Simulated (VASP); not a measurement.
A run of VASP 6.6.1 is set up as follows.

Contents of INCAR:

```
PREC     = Accurate       # precision mode
ENCUT    = 520            # plane-wave cutoff, eV
EDIFF    = 1E-6           # SCF threshold, eV
ISMEAR   = 0              # smearing method
SIGMA    = 0.1            # smearing width, eV
LREAL    = False          # projectors in reciprocal space
LASPH    = True           # aspherical terms in the spheres
NELM     = 120            # most SCF steps
ALGO     = Normal         # electronic algorithm
ISIF     = 2              # what is computed and relaxed
LWAVE    = False          # write WAVECAR
LCHARG   = True           # write CHGCAR
LDIPOL   = True         
IDIPOL   = 3            
DIPOL    = 0.5 0.5 0.256
GGA      = RE             # functional
IVDW     = 12             # dispersion correction
LELF     = True           # ELF
LVHAR    = True         
LVACPOTAV= True         
NBANDS   = 23             # bands
GGA_COMPAT= False        
NELMDL   = -8
```

File KPOINTS:

```
regular mesh
0
Gamma
  12 12 1
```

Contents of POSCAR:

```
Mo2C
1.0
    2.8837299882      0.0000000000      0.0000000000
   -1.4418649941      2.4973834275      0.0000000000
    0.0000000000      0.0000000000     22.5975467059
Mo C
2 1
Direct
    0.3333333333      0.6666666667      0.3119264867
    0.6666666667      0.3333333333      0.1991366611
    0.0000000000      0.0000000000      0.2555315739
```

Potentials or basis: VASP PAW PBE potentials, release 64 (Mo_sv, C).

Run with:

```bash
$ cat potpaw_PBE.64/Mo_sv/POTCAR potpaw_PBE.64/C/POTCAR > POTCAR
$ mpirun -np 1 vasp_std > vasp.out
```

(1) Predict the largest force.

(2) Estimate the band gap on the k mesh.

(3) What does it give for the dispersion energy per atom?

Answers

(1) 0.099 eV/Å.

(2) zero (bands 16 and 17 overlap by 1.74 eV).

(3) -0.638 eV.

Caveat: the PAW data sets were made with another functional, which shifts forces and pressure a little.

The revPBE+D3(BJ) single point behind this (3 atoms in its input) needed 86 s on one MPI rank of Intel Xeon 8481C. The host was shared with other jobs.
